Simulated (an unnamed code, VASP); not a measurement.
## Two plane-wave programs on Os

```
Os
1.0
     2.73410    0.00000    0.00000
    -1.36705    2.36780    0.00000
     0.00000    0.00000    4.31970
Os
2
Cartesian
  -0.1000 1.5785 1.0799
  1.3670 0.7893 3.2398
```

Alike in both runs: task single point; functional PBEsol; k mesh 18 × 18 × 12; occupations gaussian, width 0.15 eV; no spin polarisation.

|  | VASP | unnamed code |
| --- | --- | --- |
| version | VASP 6.6.1 | unnamed code |
| potentials or method | VASP PAW PBE potentials, release 64 (Os) | scalar-relativistic, plane waves, PAW |
| plane-wave cutoff (eV) | 520 | 420 |
| valence electrons in the cell | 16 | 32 |

The unnamed code gave:

* gap on the k mesh at the Fermi level (eV): none
* pressure (GPa): -2.1
* traceless stress, the component that is largest in VASP (GPa): 1.50
* rms of the force components (eV/Å): 0.554

Estimate VASP's values.

gap on the k mesh at the Fermi level (eV): none; pressure (GPa): -1.8; traceless stress, the component that is largest in VASP (GPa): 1.47; rms of the force components (eV/Å): 0.550.

VASP's potentials were made for PBE, not for PBEsol. Atom by atom the forces differ by 0.004 eV/Å (rms over components). A gap of «none» marks a metal or a gap that the smearing closes. VASP's potentials hold 16 valence electrons a cell and the unnamed code's 32, so a difference there can come from the potentials and not from the codes.

Neither program's run includes spin-orbit coupling.

How long it took:

- unnamed code: 26 s of wall time on 1 thread of an Arm Neoverse V1, started by `dft run input.yaml --threads 1 --pin off --max-ram 2560MiB --backend cpu --events-out ev --progress --plain --runs-dir out`.

Each time is that of a single run on a shared host, so it is rough. A time includes anything else that the run computed. The unnamed code was a development build. These times show the scale of the cost.
